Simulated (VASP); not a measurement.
A run of VASP 6.6.1 is set up as follows.

Contents of POSCAR:

```
MoWSeS3
1.0
    3.2033500027      0.0000000000      0.0000000000
   -1.6016750014      2.7741824796      0.0000000000
    0.0000000000      0.0000000000     24.5400000000
S W Mo Se
3 1 1 1
Direct
    0.6666666667      0.3333333333      0.3086256849
    0.6666666667      0.3333333333      0.4350692415
    0.3333333333      0.6666666667      0.5612032721
    0.3333333333      0.6666666667      0.3718424367
    0.0000000000      0.0000000000      0.6236914495
    0.3333333333      0.6666666667      0.6930479479
```

INCAR.step1

```
SYSTEM = MoWSeS3
ALGO = Normal
DIPOL = 0.5 0.5 0.499
EDIFF = 1E-5
ENCUT = 440
GGA = PE
GGA_COMPAT = .False.
IDIPOL = 3
ISMEAR = 0
LASPH = .True.
LCHARG = .False.
LDIPOL = .True.
LREAL = .False.
LWAVE = .True.
NBANDS = 35
NELM = 120
NELMDL = -8
PREC = Accurate
SIGMA = 0.04
```

File INCAR.step2:

```
SYSTEM = MoWSeS3
ALGO = Normal
BPARAM = 11.95
CPARAM = 0.0093
DIPOL = 0.5 0.5 0.499
EDIFF = 1E-6
ENCUT = 440
GGA_COMPAT = .False.
IDIPOL = 3
ISIF = 2
ISMEAR = 0
ISTART = 1
IVDW_NL = 2
LASPH = .True.
LCHARG = .False.
LDIPOL = .True.
LMIXTAU = .True.
LREAL = .False.
LUSE_VDW = .True.
LWAVE = .False.
METAGGA = R2SCAN
NBANDS = 35
NELM = 120
PREC = Accurate
SIGMA = 0.04
```

File KPOINTS:

```
k-points
0
Gamma
  12 12 1
  0 0 0
```

Potentials or basis: VASP PAW PBE potentials, release 64 (S, W_sv, Mo_sv, Se).

Launch:

```console
$ cat potpaw_PBE.64/S/POTCAR potpaw_PBE.64/W_sv/POTCAR potpaw_PBE.64/Mo_sv/POTCAR potpaw_PBE.64/Se/POTCAR > POTCAR
$ cp INCAR.step1 INCAR
$ mpirun -np 1 vasp_std > vasp.out
$ cp INCAR.step2 INCAR
$ mpirun -np 1 vasp_std > vasp.out
```

(1) Predict the band gap on the k mesh.

(2) Predict the largest force.

## Answers

(1) 1.18 eV (least direct gap 1.68 eV).

(2) 0.074 eV/Å.

Caveat: the PAW data sets were made with another functional, which shifts forces and pressure a little; spin-orbit coupling is left out, which moves the levels of the heavy elements.

Cost: the VASP run behind this (6 atoms in its input) needed 24 min (wall time) on one MPI rank of Intel Xeon 8481C. The host was shared with other jobs, which can slow a run.
